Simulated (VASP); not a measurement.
# NiO2 (Fd-3m) in VASP: single point with PBEsol

Aim: the single point of NiO2 with PBEsol.

Program: VASP 6.6.1. These are calculated values, not measurements. Logs are shortened: lines on timing, memory, paths and dates and some standing lists are left out, and cuts for length are marked.

**1. The cell of the first run**

The structure is cubic, space group Fd-3m (No. 227). The conventional cell has a = 7.861 Å, b = 7.861 Å, c = 7.861 Å, α = 90.00°, β = 90.00°, γ = 90.00°. Within 2.5 Å of Ni (site symmetry -3m) lie 6 O at 1.86 Å. O (site symmetry 3m) has 3 Ni at 1.86 Å and 3 O at 2.46 Å within 2.5 Å.

**2. Single point, PBEsol**

File INCAR:

```
PREC = Accurate
ENCUT = 520
EDIFF = 1E-6
ISMEAR = 0
SIGMA = 0.05
LREAL = False
LASPH = True
NELM = 100
ALGO = Normal
ISIF = 2
LWAVE = False
LCHARG = False
GGA = PS
NBANDS = 56
```

File KPOINTS:

```
Automatic mesh
0
Gamma
  6 6 6
```

File POSCAR:

```
NiO2
1.0
    0.0000000000      3.9304490342      3.9304490342
    3.9304490342      0.0000000000      3.9304490342
    3.9304490342      3.9304490342      0.0000000000
Ni O
4 8
Direct
    0.6250000000      0.6250000000      0.6250000000
    0.6250000000      0.6250000000      0.1250000000
    0.6250000000      0.1250000000      0.6250000000
    0.1250000000      0.6250000000      0.6250000000
    0.4174801637      0.8608399454      0.8608399454
    0.8608399454      0.8608399454      0.8608399454
    0.8325198363      0.3891600546      0.3891600546
    0.3891600546      0.3891600546      0.8325198363
    0.3891600546      0.3891600546      0.3891600546
    0.3891600546      0.8325198363      0.3891600546
    0.8608399454      0.8608399454      0.4174801637
    0.8608399454      0.4174801637      0.8608399454
```

Potentials or basis: VASP PAW PBE potentials, release 64 (Ni, O).

The run is started by

```console
$ cat potpaw_PBE.64/Ni/POTCAR potpaw_PBE.64/O/POTCAR > POTCAR
$ mpirun -np 1 vasp_std > vasp.out
```

OUTCAR:

```text
PREC = Accurate
   ENCUT = 520
   EDIFF = 1E-6
   ISMEAR = 0
   LREAL = False
   LASPH = True
   NELM = 100
   ISIF = 2
   GGA = PS

 ion  position               nearest neighbor table
   1  0.625  0.625  0.625-   5 1.86   7 1.86   8 1.86  10 1.86  11 1.86  12 1.86   2 2.78   3 2.78
                             4 2.78   2 2.78   3 2.78   4 2.78
   2  0.625  0.625  0.125-   6 1.86   9 1.86   7 1.86   5 1.86  10 1.86  12 1.86   1 2.78   1 2.78
                             3 2.78   4 2.78   3 2.78   4 2.78
   3  0.625  0.125  0.625-   6 1.86   9 1.86   7 1.86   8 1.86   5 1.86  11 1.86   1 2.78   2 2.78
                             1 2.78   2 2.78   4 2.78   4 2.78
   4  0.125  0.625  0.625-   6 1.86   9 1.86   8 1.86  10 1.86  11 1.86  12 1.86   1 2.78   2 2.78
                             3 2.78   1 2.78   2 2.78   3 2.78
   5  0.417  0.861  0.861-   1 1.86   2 1.86   3 1.86
   6  0.861  0.861  0.861-   2 1.86   3 1.86   4 1.86
   7  0.833  0.389  0.389-   1 1.86   2 1.86   3 1.86
   8  0.389  0.389  0.833-   1 1.86   3 1.86   4 1.86
   9  0.389  0.389  0.389-   2 1.86   3 1.86   4 1.86
  10  0.389  0.833  0.389-   1 1.86   2 1.86   4 1.86
  11  0.861  0.861  0.417-   1 1.86   3 1.86   4 1.86
  12  0.861  0.417  0.861-   1 1.86   2 1.86   4 1.86

  LATTYP: Found a face centered cubic cell.
 ALAT       =     7.8608980684

  Lattice vectors:

 A1 = (   0.0000000000,   3.9304490342,   3.9304490342)
 A2 = (   3.9304490342,   0.0000000000,   3.9304490342)
 A3 = (   3.9304490342,   3.9304490342,   0.0000000000)

Analysis of symmetry for initial positions (statically):
=====================================================================
 Subroutine PRICEL returns:
 Original cell was already a primitive cell.

 Routine SETGRP: Setting up the symmetry group for a
 face centered cubic supercell.

 Subroutine GETGRP returns: Found 48 space group operations
 (whereof 24 operations were pure point group operations)
 out of a pool of 48 trial point group operations.

The static configuration has the point symmetry T_d .
 The point group associated with its full space group is O_h .

Analysis of symmetry for dynamics (positions and initial velocities):
=====================================================================
 Subroutine PRICEL returns:
 Original cell was already a primitive cell.

 Routine SETGRP: Setting up the symmetry group for a
 face centered cubic supercell.

 Subroutine GETGRP returns: Found 48 space group operations
 (whereof 24 operations were pure point group operations)
 out of a pool of 48 trial point group operations.

The dynamic configuration has the point symmetry T_d .
 The point group associated with its full space group is O_h .

 Subroutine INISYM returns: Found 48 space group operations
 (whereof 24 operations are pure point group operations),
 and found     1 'primitive' translations

----------------------------------------------------------------------------------------

                                     Primitive cell

  volume of cell :     121.4385

  direct lattice vectors                    reciprocal lattice vectors
     0.000000000  3.930449034  3.930449034    -0.127211928  0.127211928  0.127211928
     3.930449034  0.000000000  3.930449034     0.127211928 -0.127211928  0.127211928
     3.930449034  3.930449034  0.000000000     0.127211928  0.127211928 -0.127211928

  length of vectors
     5.558494330  5.558494330  5.558494330     0.220337523  0.220337523  0.220337523

  position of ions in fractional coordinates (direct lattice)
     0.625000000  0.625000000  0.625000000
     0.625000000  0.625000000  0.125000000
     0.625000000  0.125000000  0.625000000
     0.125000000  0.625000000  0.625000000
     0.417480164  0.860839945  0.860839945
     0.860839945  0.860839945  0.860839945
     0.832519836  0.389160055  0.389160055
     0.389160055  0.389160055  0.832519836
     0.389160055  0.389160055  0.389160055
     0.389160055  0.832519836  0.389160055
     0.860839945  0.860839945  0.417480164
     0.860839945  0.417480164  0.860839945

  ion indices of the primitive-cell ions
   primitive index   ion index
                 1           1
                 2           2
                 3           3
                 4           4
                 5           5
                 6           6
                 7           7
                 8           8
                 9           9
                10          10
                11          11
                12          12

----------------------------------------------------------------------------------------

 KPOINTS: Automatic mesh

Automatic generation of k-mesh.
 Grid dimensions read from file:
 generate k-points for:    6    6    6

 Generating k-lattice:

  Cartesian coordinates                     Fractional coordinates (reciprocal lattice)
    -0.021201988  0.021201988  0.021201988     0.166666667  0.000000000  0.000000000
     0.021201988 -0.021201988  0.021201988     0.000000000  0.166666667  0.000000000
     0.021201988  0.021201988 -0.021201988     0.000000000  0.000000000  0.166666667

  Length of vectors
     0.036722920  0.036722920  0.036722920

  Shift w.r.t. Gamma in fractional coordinates (k-lattice)
     0.000000000  0.000000000  0.000000000

 Subroutine IBZKPT returns following result:
 ===========================================

 Found     16 irreducible k-points:

 Following reciprocal coordinates:
            Coordinates               Weight
  0.000000  0.000000  0.000000      1.000000
  0.166667  0.000000  0.000000      8.000000
  0.333333  0.000000  0.000000      8.000000
  0.500000  0.000000  0.000000      4.000000
  0.166667  0.166667  0.000000      6.000000
  0.333333  0.166667  0.000000     24.000000
[... 8 lines left out ...]
 -0.333333  0.333333  0.166667     24.000000
 -0.333333  0.500000  0.166667     12.000000
   k-points           NKPTS =     16   k-points in BZ     NKDIM =     16   number of bands    NBANDS=     56
   number of dos      NEDOS =    301   number of ions     NIONS =     12
   total plane-waves  NPLWV =  74088
   dimension x,y,z NGX =    42 NGY =   42 NGZ =   42
   dimension x,y,z NGXF=    84 NGYF=   84 NGZF=   84
   ions per type =               4   8
   NGX,Y,Z   is equivalent  to a cutoff of  12.56, 12.56, 12.56 a.u.
   NGXF,Y,Z  is equivalent  to a cutoff of  25.12, 25.12, 25.12 a.u.
 SYSTEM =  unknown system
   PREC   = accura    normal or accurate (medium, high low for compatibility)
   ISTART =      0    job   : 0-new  1-cont  2-samecut
   ICHARG =      2    charge: 1-file 2-atom 10-const
   ISPIN  =      1    spin polarized calculation?
   LNONCOLLINEAR =      F non collinear calculations
   LSORBIT =      F    spin-orbit coupling
   LASPH  =      T    aspherical Exc in radial PAW
   ENCUT  =  520.0 eV  38.22 Ry    6.18 a.u.  10.34 10.34 10.34*2*pi/ulx,y,z
   NELM   =    100;   NELMIN=  2; NELMDL= -5     # of ELM steps
   EDIFF  = 0.1E-05   stopping-criterion for ELM
   LREAL  =      F    real-space projection
   EDIFFG = 0.1E-04   stopping-criterion for IOM
   NSW    =      0    number of steps for IOM
   IBRION =     -1    ionic relax: 0-MD 1-quasi-New 2-CG
   NFREE  =      0    steps in history (QN), initial steepest desc. (CG)
   ISIF   =      2    stress and relaxation
   ISYM   =      2    0-nonsym 1-usesym 2-fastsym
   POTIM  = 0.5000    time-step for ionic-motion
   TEBEG  =    0.0;   TEEND  =   0.0 temperature during run
   PSTRESS=    0.0 pullay stress
   NELECT =      88.0000    total number of electrons
   NUPDOWN=      -1.0000    fix difference up-down
   EMIN   =  10.00;   EMAX   =-10.00  energy-range for DOS
   EFERMI =   0.00;   METHOD = LEGACY
   ISMEAR =     0;   SIGMA  =   0.05  broadening in eV -4-tet -1-fermi 0-gaus
   EFERMI_NEDOS =   21; number of points for ismear=-14 and -15
   IALGO  =     38    algorithm
   IMIX   =      4    mixing-type and parameters
     AMIX     =   0.40;   BMIX     =  1.00
     AMIX_MAG =   1.60;   BMIX_MAG =  1.00
  volume/ion in A,a.u.               =      10.12        68.29
  Fermi-wavevector in a.u.,A,eV,Ry     =   1.470450  2.778747 29.418827  2.162223
  Thomas-Fermi vector in A             =   2.585705
   LORBIT       =      0    0 simple, 1 ext, 2 COOP (PROOUT), +10 PAW based schemes
   GGA     = PS    functional components
   LHFCALC =     F    Hartree Fock is set to
   AEXX    =    0.0000 exact exchange contribution
   IVDW    =     0    specifies the selected vdW correction
   LEPSILON=     F    determine dielectric tensor
   LRPA    =     F    only Hartree local field effects (RPA)
 non-spin polarized calculation
 Gauss-broadening in eV      SIGMA  =   0.05
  energy-cutoff  :      520.00
  volume of cell :      121.44
 maximum number of plane-waves:      3290
 NGX is ok and might be reduce to    42
   NGX = 21   NGY = 21   NGZ = 21

 number of electron      87.9999957 magnetization

 Free energy of the ion-electron system (eV)
  ---------------------------------------------------
  ext. energy  EPLUGINS =         0.00000000
  ---------------------------------------------------
  free energy    TOTEN  =       -74.95139385 eV

  energy without entropy =      -74.95139385  energy(sigma->0) =      -74.95139385

 E-fermi :   2.9904     XC(G=0): -11.2236

 val. band max:        2.7143802995   @ k =  -0.3333   0.3333   0.0000
 cond. band min:       3.8425188098   @ k =   0.5000   0.5000   0.0000
 fundamental gap:      1.1281385103
 Fermi energy:         2.9903695218

 k-point     1 :       0.0000    0.0000    0.0000
  band No.  band energies     occupation
      1     -16.8097      2.00000
      2     -15.1837      2.00000
      3     -14.6283      2.00000
      4     -14.6283      2.00000
      5     -14.6283      2.00000
      6     -14.4299      2.00000
[... 933 lines left out ...]
     55      14.7514      0.00000
     56      14.7514      0.00000

------------------------ aborting loop because EDIFF is reached ----------------------------------------

  FORCE on cell =-STRESS in cart. coord.  units (eV):
  Direction    XX          YY          ZZ          XY          YZ          ZX
  --------------------------------------------------------------------------------------
  -------------------------------------------------------------------------------------
  Total        0.4889101      0.4889101      0.4889101      0.0000000      0.0000000     -0.0000000
  in kB        6.4503477      6.4503477      6.4503477      0.0000000      0.0000000     -0.0000000
  external PRESSURE =       6.4503477 kB  Pullay stress =       0.0000000 kB

 VOLUME and BASIS-vectors are now :
 -----------------------------------------------------------------------------
  energy-cutoff  :      520.00
  volume of cell :      121.44
      direct lattice vectors                 reciprocal lattice vectors
     0.000000000  3.930449034  3.930449034    -0.127211928  0.127211928  0.127211928
     3.930449034  0.000000000  3.930449034     0.127211928 -0.127211928  0.127211928
     3.930449034  3.930449034  0.000000000     0.127211928  0.127211928 -0.127211928

 POSITION                                       TOTAL-FORCE (eV/Angst)
 -----------------------------------------------------------------------------------
      4.91306      4.91306      4.91306        -0.000000     -0.000000     -0.000000
      2.94784      2.94784      4.91306        -0.000000     -0.000000     -0.000000
      2.94784      4.91306      2.94784        -0.000000     -0.000000     -0.000000
      4.91306      2.94784      2.94784        -0.000000     -0.000000     -0.000000
      6.76698      5.02437      5.02437         0.040350     -0.040350     -0.040350
      6.76698      6.76698      6.76698         0.040350      0.040350      0.040350
      3.05915      4.80175      4.80175        -0.040350      0.040350      0.040350
      4.80175      4.80175      3.05915         0.040350      0.040350     -0.040350
      3.05915      3.05915      3.05915        -0.040350     -0.040350     -0.040350
      4.80175      3.05915      4.80175         0.040350     -0.040350      0.040350
      5.02437      5.02437      6.76698        -0.040350     -0.040350      0.040350
      5.02437      6.76698      5.02437        -0.040350      0.040350     -0.040350
 -----------------------------------------------------------------------------------
    total drift:                                0.000000      0.000000      0.000000

  FREE ENERGIE OF THE ION-ELECTRON SYSTEM (eV)
  ---------------------------------------------------
  free  energy   TOTEN  =       -74.9513938455 eV

  energy  without entropy=      -74.9513938455  energy(sigma->0) =      -74.95139385
```

It took 5.1 min on 1 thread of AMD EPYC 7R13, shared host; peak memory 0.26 GiB.

Results:

```yaml
Free_energy: -74.9514 eV
Pressure: 0.6 GPa
Largest_force: 0.070 eV/Å
Band_gap_on_the_k_mesh: 1.13 eV (least direct gap 1.20 eV)
```

Forces in eV/Å, atoms in the order of the input:
```
Ni   0.000  0.000  0.000
Ni   0.000  0.000  0.000
Ni   0.000  0.000  0.000
Ni   0.000  0.000  0.000
O    0.040 -0.040 -0.040
O    0.040  0.040  0.040
O   -0.040  0.040  0.040
O    0.040  0.040 -0.040
O   -0.040 -0.040 -0.040
O    0.040 -0.040  0.040
O   -0.040 -0.040  0.040
O   -0.040  0.040 -0.040
```

Levels at points of the mesh, in eV from the valence-band top:
```tsv
k point	band 42	band 43	band 44	band 45	band 46	band 47
(0.00, 0.00, 0.00)	-0.49	-0.49	-0.35	2.01	2.01	2.01
(0.50, 0.00, 0.00)	-0.31	-0.31	-0.29	1.69	1.69	1.69
(0.50, 0.50, 0.00)	-0.12	-0.08	-0.08	1.13	1.13	1.58
```

Caveat: the PAW data sets were made with another functional, which shifts forces and pressure a little; the run has no spin polarisation.
